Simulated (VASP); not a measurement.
The system is Sr.

```
Sr
1.0
     0.00000    3.04235    3.04235
     3.04235    0.00000    3.04235
     3.04235    3.04235    0.00000
Sr
1
Direct
  0.00000 0.00000 0.00000
```

* Program: VASP 6.6.1
* Task: relaxation of cell and atoms
* Functional: LDA
* Potentials or basis: VASP PAW LDA potentials, release 64 (Sr_sv)
* Cutoff: 500 eV
* k mesh: 6 × 6 × 6
* Occupations: methfessel-paxton, width 0.1 eV
* Spin: no spin polarisation

At the start: pressure -1.6 GPa; volume 56.32 Å³/atom.

Question: How do energy, volume and symmetry change on relaxing?

Answer: Over 4 steps the energy falls by 38.5 meV/atom and the volume is 49.17 Å³/atom (-12.7 %); space group Fm-3m (No. 225, to 0.1 Å) before and after.

Step by step:
| step | energy change (eV) | largest force (eV/Å) | pressure (GPa) | volume (Å³) |
| --- | --- | --- | --- | --- |
| 1 | 0.0000 | 0.0000 | -1.56 | 56.32 |
| 2 | -0.0319 | 0.0000 | -0.73 | 51.96 |
| 3 | -0.0384 | 0.0000 | -0.08 | 49.45 |
| 4 | -0.0385 | 0.0000 | 0.00 | 49.17 |

Final structure:
```cif
data_structure
_symmetry_space_group_name_H-M 'P 1'
_symmetry_Int_Tables_number 1
_cell_length_a 4.1121
_cell_length_b 4.1121
_cell_length_c 4.1121
_cell_angle_alpha 60.000
_cell_angle_beta 60.000
_cell_angle_gamma 60.000
_cell_volume 49.17
loop_
_atom_site_label
_atom_site_type_symbol
_atom_site_fract_x
_atom_site_fract_y
_atom_site_fract_z
_atom_site_occupancy
Sr1 Sr 0.00000 0.00000 0.00000 1
```

Run time: the LDA cell relaxation behind this needed 34 s on one MPI rank of Intel Xeon 8481C. Command: `mpirun -np 1 vasp_std > vasp.out`. The host was shared with other jobs.
